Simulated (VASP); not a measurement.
NiO, 2 atoms in the cell. Symmetry: Fm-3m, No. 225, cubic system. Conventional cell: a = 4.351 Å, b = 4.351 Å, c = 4.351 Å, α = 90.00°, β = 90.00°, γ = 90.00°. Within 2.9 Å of Ni (site symmetry m-3m) lie 6 O at 2.18 Å. Within 2.9 Å of O (site symmetry m-3m) lie 6 Ni at 2.18 Å. 

* Program: VASP 6.6.1
* Task: single point
* Functional: PBE
* Potentials or basis: VASP PAW PBE potentials, release 64 (Ni_sv_GW, O_h)
* Cutoff: 1340 eV
* k mesh: 12 × 12 × 12
* Occupations: gaussian, width 0.02 eV
* Spin: collinear spin, ferromagnetic start
* Starting moments: [1.91, 0.21] μB
* Hubbard terms: Ni d U = 6.2 eV
* Dipole correction: no
* Further INCAR settings: ALGO = Normal; EDIFF = 1e-06; NBANDS = 23

Potentials or basis: VASP PAW PBE potentials, release 64 (Ni_sv_GW, O_h).

Launch:

```sh
$ cat potpaw_PBE.64/Ni_sv_GW/POTCAR potpaw_PBE.64/O_h/POTCAR > POTCAR
$ mpirun -np 1 vasp_std > vasp.out
```

Hardware: 1 thread of Intel(R) Xeon(R) Platinum 8488C (Sapphire Rapids), on a shared host.

Q: Estimate the wall time of this run.

A: Wall time 5.7 min on 1 thread of Intel(R) Xeon(R) Platinum 8488C (Sapphire Rapids) (shared host), peak memory 0.47 GiB. Counts: scf iterations 15, k points 72.
